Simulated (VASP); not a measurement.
Set up this calculation in VASP 6.6.1, as the native input.

- Task: single point
- Functional: PBE
- Potentials or basis: VASP PAW PBE potentials, release 64 (C)
- Cutoff: 520 eV
- k mesh: 24 × 24 × 4
- Occupations: gaussian, width 0.1 eV
- Spin: no spin polarisation
- Dipole correction: no
- Further INCAR settings: ALGO = Normal; EDIFF = 1e-07; NBANDS = 16

The structure of C lies in POSCAR:

```
C
1.0
    2.4666502094      0.0000000000      0.0000000000
   -1.2333251047      2.1361817436      0.0000000000
    0.0000000000      0.0000000000     12.0720165271
C
4
Direct
    0.0000000000      0.0000000000      0.2500000000
    0.0000000000      0.0000000000      0.7500000000
    0.3333333333      0.6666666667      0.2500000000
    0.6666666667      0.3333333333      0.7500000000
```

The input as run:

INCAR

```
SYSTEM = C
ALGO = Normal ; EDIFF = 1E-7
ENCUT = 520 ; GGA = PE
ISIF = 2 ; ISMEAR = 0
LASPH = .TRUE. ; LCHARG = .FALSE.
LREAL = .FALSE. ; LWAVE = .FALSE.
NBANDS = 16 ; NELM = 100
PREC = Accurate ; SIGMA = 0.1
```

KPOINTS

```
k-points
0
G
  24 24 4
  0 0 0
```

Potentials or basis: VASP PAW PBE potentials, release 64 (C).

Run with:

```bash
$ cat potpaw_PBE.64/C/POTCAR > POTCAR
$ mpirun -np 1 vasp_std > vasp.out
```

Results of the run:

- Pressure: 0.2 GPa
- Band gap on the k mesh: zero (filled and empty bands touch)

Caveat: this functional lacks dispersion, which binds layers or chains, so the pressure and a relaxed spacing across them are unreliable.

Wall time 4.4 min on 1 thread of AMD EPYC 7R13 (shared host), peak memory 0.26 GiB.
